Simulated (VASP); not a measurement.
# ScTl3SbBr3 (P-62m) in VASP: single point with PBE

Aim: the single point of ScTl3SbBr3 with PBE.

Everything below comes from runs of VASP 6.6.1. Logs are shortened: lines on timing, memory, paths and dates and some standing lists are left out, and cuts for length are marked.

## 1. The cell of the first run

Symmetry: P-62m, No. 189, hexagonal system. Conventional cell: a = 6.718 Å, b = 6.718 Å, c = 6.368 Å, α = 90.00°, β = 90.00°, γ = 120.00°. Within 4.3 Å of Sc (site symmetry -62m) lie 2 Sb at 3.18 Å and 6 Tl at 3.34 to 3.38 Å and 6 Br at 4.20 Å. Tl (site symmetry m2m) has 6 Br at 3.25 to 4.43 Å and 2 Sc at 3.34 to 3.38 Å and 4 Tl at 3.36 Å and 4 Sb at 4.61 to 4.64 Å within 4.7 Å. Within 3.6 Å of Sb (site symmetry -62m) lie 3 Br at 2.74 Å and 2 Sc at 3.18 Å. Within 3.6 Å of Br (site symmetry m2m) lie 1 Sb at 2.74 Å and 2 Tl at 3.25 Å and 4 Br at 3.53 Å.

The cell was generated, and may not be a known phase.

## 2. Single point, PBE

The input, INCAR:

```
SYSTEM = ScTl3SbBr3
PREC = Accurate
ENCUT = 500
EDIFF = 1E-6
ISMEAR = 0
SIGMA = 0.15
LREAL = .False.
LASPH = .True.
NELM = 120
ALGO = Normal
ISIF = 2
LWAVE = .False.
LCHARG = .True.
GGA = PE
LELF = .True.
LVHAR = .True.
NBANDS = 48
GGA_COMPAT = .False.
```

The input, KPOINTS:

```
Automatic mesh
0
Gamma
  2 2 2
  0 0 0
```

The input, POSCAR:

```
ScTl3SbBr3
1.0
    6.7182464567      0.0000000029      0.0000000000
   -3.3591232309      5.8181720990      0.0000000000
    0.0000000000      0.0000000000      6.3682990101
Sc Tl Sb Br
1 3 1 3
Direct
    0.0000000000      0.0000000000      0.5000000000
    0.5029563474      0.0000000000      0.5000000000
    0.0000000000      0.5029563474      0.5000000000
    0.4970436526      0.4970436526      0.5000000000
    0.0000000000      0.0000000000      0.0000000000
    0.4078582555      0.0000000000      0.0000000000
    0.0000000000      0.4078582555      0.0000000000
    0.5921417445      0.5921417445      0.0000000000
```

Potentials or basis: VASP PAW PBE potentials, release 64 (Sc_sv, Tl_d, Sb, Br).

On the command line:

```
$ cat potpaw_PBE.64/Sc_sv/POTCAR potpaw_PBE.64/Tl_d/POTCAR potpaw_PBE.64/Sb/POTCAR potpaw_PBE.64/Br/POTCAR > POTCAR
$ mpirun -np 1 vasp_std > vasp.out
```

OUTCAR:

```text
SYSTEM = ScTl3SbBr3
   PREC = Accurate
   ENCUT = 500
   EDIFF = 1E-6
   ISMEAR = 0
   LREAL = .False.
   LASPH = .True.
   NELM = 120
   ISIF = 2
   GGA = PE

 ion  position               nearest neighbor table
   1  0.000  0.000  0.500-   5 3.18   5 3.18   2 3.34   4 3.34   3 3.34   2 3.38   4 3.38   3 3.38

   2  0.503  0.000  0.500-   6 3.25   6 3.25   1 3.34   3 3.36   3 3.36   4 3.36   4 3.36   1 3.38

   3  0.000  0.503  0.500-   7 3.25   7 3.25   1 3.34   4 3.36   4 3.36   2 3.36   2 3.36   1 3.38

   4  0.497  0.497  0.500-   8 3.25   8 3.25   1 3.34   3 3.36   3 3.36   2 3.36   2 3.36   1 3.38

   5  0.000  0.000  0.000-   6 2.74   8 2.74   7 2.74   1 3.18   1 3.18
   6  0.408  0.000  0.000-   5 2.74   2 3.25   2 3.25
   7  0.000  0.408  0.000-   5 2.74   3 3.25   3 3.25
   8  0.592  0.592  0.000-   5 2.74   4 3.25   4 3.25

  LATTYP: Found a hexagonal cell.
 ALAT       =     6.7182464567
 C/A-ratio  =     0.9479108948

  Lattice vectors:

 A1 = (   6.7182464567,   0.0000000029,   0.0000000000)
 A2 = (  -3.3591232309,   5.8181720990,   0.0000000000)
 A3 = (   0.0000000000,   0.0000000000,   6.3682990101)

Analysis of symmetry for initial positions (statically):
=====================================================================
 Subroutine PRICEL returns:
 Original cell was already a primitive cell.

 Routine SETGRP: Setting up the symmetry group for a
 hexagonal supercell.

 Subroutine GETGRP returns: Found 12 space group operations
 (whereof 12 operations were pure point group operations)
 out of a pool of 24 trial point group operations.

The static configuration has the point symmetry D_3h.

Analysis of symmetry for dynamics (positions and initial velocities):
=====================================================================
 Subroutine PRICEL returns:
 Original cell was already a primitive cell.

 Routine SETGRP: Setting up the symmetry group for a
 hexagonal supercell.

 Subroutine GETGRP returns: Found 12 space group operations
 (whereof 12 operations were pure point group operations)
 out of a pool of 24 trial point group operations.

The dynamic configuration has the point symmetry D_3h.

 Subroutine INISYM returns: Found 12 space group operations
 (whereof 12 operations are pure point group operations),
 and found     1 'primitive' translations

----------------------------------------------------------------------------------------

                                     Primitive cell

  volume of cell :     248.9235

  direct lattice vectors                    reciprocal lattice vectors
     6.718246457  0.000000003  0.000000000     0.148848365  0.085937644  0.000000000
    -3.359123231  5.818172099  0.000000000    -0.000000000  0.171875287  0.000000000
     0.000000000  0.000000000  6.368299010     0.000000000  0.000000000  0.157027803

  length of vectors
     6.718246457  6.718246457  6.368299010     0.171875287  0.171875287  0.157027803

  position of ions in fractional coordinates (direct lattice)
     0.000000000  0.000000000  0.500000000
     0.502956347  0.000000000  0.500000000
     1.000000000  0.502956347  0.500000000
     0.497043653  0.497043653  0.500000000
     0.000000000  0.000000000  0.000000000
     0.407858256  0.000000000  0.000000000
     1.000000000  0.407858256  0.000000000
     0.592141744  0.592141744  0.000000000

  ion indices of the primitive-cell ions
   primitive index   ion index
                 1           1
                 2           2
                 3           3
                 4           4
                 5           5
                 6           6
                 7           7
                 8           8

----------------------------------------------------------------------------------------

 KPOINTS: Automatic mesh

Automatic generation of k-mesh.
 Grid dimensions read from file:
 generate k-points for:    2    2    2

 Generating k-lattice:

  Cartesian coordinates                     Fractional coordinates (reciprocal lattice)
     0.074424182  0.042968822  0.000000000     0.500000000 -0.000000000  0.000000000
    -0.000000000  0.085937644  0.000000000     0.000000000  0.500000000  0.000000000
     0.000000000  0.000000000  0.078513901     0.000000000  0.000000000  0.500000000

  Length of vectors
     0.085937644  0.085937644  0.078513901

  Shift w.r.t. Gamma in fractional coordinates (k-lattice)
     0.000000000  0.000000000  0.000000000

 Subroutine IBZKPT returns following result:
 ===========================================

 Found      4 irreducible k-points:

 Following reciprocal coordinates:
            Coordinates               Weight
  0.000000  0.000000  0.000000      1.000000
  0.500000  0.000000  0.000000      3.000000
  0.000000  0.000000  0.500000      1.000000
  0.500000  0.000000  0.500000      3.000000
   k-points           NKPTS =      4   k-points in BZ     NKDIM =      4   number of bands    NBANDS=     48
   number of dos      NEDOS =    301   number of ions     NIONS =      8
   total plane-waves  NPLWV = 120000
   dimension x,y,z NGX =    50 NGY =   50 NGZ =   48
   dimension x,y,z NGXF=   100 NGYF=  100 NGZF=   96
   ions per type =               1   3   1   3
   NGX,Y,Z   is equivalent  to a cutoff of  12.37, 12.37, 12.53 a.u.
   NGXF,Y,Z  is equivalent  to a cutoff of  24.75, 24.75, 25.06 a.u.
 SYSTEM =  ScTl3SbBr3
   PREC   = accura    normal or accurate (medium, high low for compatibility)
   ISTART =      0    job   : 0-new  1-cont  2-samecut
   ICHARG =      2    charge: 1-file 2-atom 10-const
   ISPIN  =      1    spin polarized calculation?
   LNONCOLLINEAR =      F non collinear calculations
   LSORBIT =      F    spin-orbit coupling
   LASPH  =      T    aspherical Exc in radial PAW
   ENCUT  =  500.0 eV  36.75 Ry    6.06 a.u.  12.25 12.25 11.61*2*pi/ulx,y,z
   NELM   =    120;   NELMIN=  2; NELMDL= -5     # of ELM steps
   EDIFF  = 0.1E-05   stopping-criterion for ELM
   LREAL  =      F    real-space projection
   EDIFFG = 0.1E-04   stopping-criterion for IOM
   NSW    =      0    number of steps for IOM
   IBRION =     -1    ionic relax: 0-MD 1-quasi-New 2-CG
   NFREE  =      0    steps in history (QN), initial steepest desc. (CG)
   ISIF   =      2    stress and relaxation
   ISYM   =      2    0-nonsym 1-usesym 2-fastsym
   POTIM  = 0.5000    time-step for ionic-motion
   TEBEG  =    0.0;   TEEND  =   0.0 temperature during run
   PSTRESS=    0.0 pullay stress
   NELECT =      76.0000    total number of electrons
   NUPDOWN=      -1.0000    fix difference up-down
   EMIN   =  10.00;   EMAX   =-10.00  energy-range for DOS
   EFERMI =   0.00;   METHOD = LEGACY
   ISMEAR =     0;   SIGMA  =   0.15  broadening in eV -4-tet -1-fermi 0-gaus
   EFERMI_NEDOS =   21; number of points for ismear=-14 and -15
   IALGO  =     38    algorithm
   IMIX   =      4    mixing-type and parameters
     AMIX     =   0.40;   BMIX     =  1.00
     AMIX_MAG =   1.60;   BMIX_MAG =  1.00
  volume/ion in A,a.u.               =      31.12       209.98
  Fermi-wavevector in a.u.,A,eV,Ry     =   1.102362  2.083161 16.533812  1.215201
  Thomas-Fermi vector in A             =   2.238803
   LORBIT       =      0    0 simple, 1 ext, 2 COOP (PROOUT), +10 PAW based schemes
   GGA     = PE    functional components
   LHFCALC =     F    Hartree Fock is set to
   AEXX    =    0.0000 exact exchange contribution
   IVDW    =     0    specifies the selected vdW correction
   LEPSILON=     F    determine dielectric tensor
   LRPA    =     F    only Hartree local field effects (RPA)
 non-spin polarized calculation
 Gauss-broadening in eV      SIGMA  =   0.15
  energy-cutoff  :      500.00
  volume of cell :      248.92
 maximum number of plane-waves:      6352
 NGX is ok and might be reduce to    50

 number of electron      75.9999999 magnetization

 Free energy of the ion-electron system (eV)
  ---------------------------------------------------
  ext. energy  EPLUGINS =         0.00000000
  ---------------------------------------------------
  free energy    TOTEN  =       -24.42770979 eV

  energy without entropy =      -24.33345232  energy(sigma->0) =      -24.38058105

 E-fermi :   4.0574     XC(G=0):  -9.0230

 val. band max:        3.6139392877   @ k =   0.0000   0.0000   0.5000
 cond. band min:       4.0692385188   @ k =   0.5000   0.0000   0.5000
 fundamental gap:      0.4552992310
 Fermi energy:         4.0574078112

 k-point     1 :       0.0000    0.0000    0.0000
  band No.  band energies     occupation
      1     -46.7391      2.00000
      2     -25.4018      2.00000
      3     -25.3039      2.00000
      4     -25.3039      2.00000
      5     -11.4822      2.00000
      6     -10.8358      2.00000
[... 40 lines left out ...]
     47       6.5791      0.00000
     48       6.9165      0.00000

 k-point     2 :       0.5000    0.0000    0.0000
  band No.  band energies     occupation
      1     -46.7391      2.00000
      2     -25.4018      2.00000
      3     -25.3044      2.00000
      4     -25.3040      2.00000
      5     -11.1847      2.00000
      6     -11.1075      2.00000
[... 40 lines left out ...]
     47       7.4962      0.00000
     48       7.5271      0.00000

 k-point     3 :       0.0000    0.0000    0.5000
  band No.  band energies     occupation
      1     -46.7391      2.00000
      2     -25.4016      2.00000
      3     -25.3038      2.00000
      4     -25.3038      2.00000
      5     -11.4563      2.00000
      6     -10.8150      2.00000
[... 40 lines left out ...]
     47       6.8680      0.00000
     48       7.4684      0.00000

 k-point     4 :       0.5000    0.0000    0.5000
  band No.  band energies     occupation
      1     -46.7391      2.00000
      2     -25.4016      2.00000
      3     -25.3044      2.00000
      4     -25.3040      2.00000
      5     -11.1609      2.00000
      6     -11.0854      2.00000
[... 40 lines left out ...]
     47       6.5293      0.00000
     48       7.1959      0.00000

------------------------ aborting loop because EDIFF is reached ----------------------------------------

  FORCE on cell =-STRESS in cart. coord.  units (eV):
  Direction    XX          YY          ZZ          XY          YZ          ZX
  --------------------------------------------------------------------------------------
  -------------------------------------------------------------------------------------
  Total        0.0105556      0.0105556      0.0050281     -0.0000000      0.0000000      0.0000000
  in kB        0.0679404      0.0679404      0.0323630     -0.0000000      0.0000000      0.0000000
  external PRESSURE =       0.0560813 kB  Pullay stress =       0.0000000 kB

 VOLUME and BASIS-vectors are now :
 -----------------------------------------------------------------------------
  energy-cutoff  :      500.00
  volume of cell :      248.92
      direct lattice vectors                 reciprocal lattice vectors
     6.718246457  0.000000003  0.000000000     0.148848365  0.085937644  0.000000000
    -3.359123231  5.818172099  0.000000000    -0.000000000  0.171875287  0.000000000
     0.000000000  0.000000000  6.368299010     0.000000000  0.000000000  0.157027803

 POSITION                                       TOTAL-FORCE (eV/Angst)
 -----------------------------------------------------------------------------------
      0.00000      0.00000      3.18415        -0.000000      0.000000      0.000000
      3.37898      0.00000      3.18415        -0.001433     -0.000000     -0.000000
     -1.68949      2.92629      3.18415         0.000717     -0.001241      0.000000
      1.66963      2.89189      3.18415         0.000717      0.001241      0.000000
      0.00000      0.00000      0.00000        -0.000000      0.000000      0.000000
      2.74009      0.00000      0.00000         0.019436      0.000000      0.000000
     -1.37005      2.37299      0.00000        -0.009718      0.016832      0.000000
      1.98908      3.44518      0.00000        -0.009718     -0.016832      0.000000
 -----------------------------------------------------------------------------------
    total drift:                                0.000000      0.000001     -0.000001

  FREE ENERGIE OF THE ION-ELECTRON SYSTEM (eV)
  ---------------------------------------------------
  free  energy   TOTEN  =       -24.4277097874 eV

  energy  without entropy=      -24.3334523200  energy(sigma->0) =      -24.38058105
```

It took 87 s on 1 thread of Intel Xeon 8481C, shared host; peak memory 0.36 GiB.

Results:

- Free energy: -24.4277 eV
- Pressure: 0.0 GPa
- Largest force: 0.019 eV/Å
- Band gap on the k mesh: zero (bands 38 and 39 overlap by 0.65 eV)

Forces on the atoms (eV/Å):
```
Sc   0.000  0.000  0.000
Tl  -0.001  0.000  0.000
Tl   0.001 -0.001  0.000
Tl   0.001  0.001  0.000
Sb   0.000  0.000  0.000
Br   0.019  0.000  0.000
Br  -0.010  0.017  0.000
Br  -0.010 -0.017  0.000
```

Levels at points of the mesh, in eV from the Fermi level:
```
           k point  band 35  band 36  band 37  band 38  band 39  band 40  band 41  band 42
(0.00, 0.00, 0.00)    -1.62    -1.17    -1.06    -0.63    -0.63     0.67     0.67     1.18
(0.50, 0.00, 0.00)    -1.85    -1.67    -1.21     0.01     0.71     0.76     1.15     1.34
(0.00, 0.00, 0.50)    -1.60    -1.60    -1.54    -0.44    -0.44     0.57     0.72     0.72
(0.50, 0.00, 0.50)    -1.83    -1.38    -1.15     0.01     0.02     0.51     1.29     1.45
```

Caveat: the k points lie up to 0.54 Å⁻¹ apart, too coarse for converged energies and pressures of a metal; spin-orbit coupling is left out, which moves the levels of the heavy elements.

The gap in the log of VASP goes by the Fermi energy; the results here count the filled bands.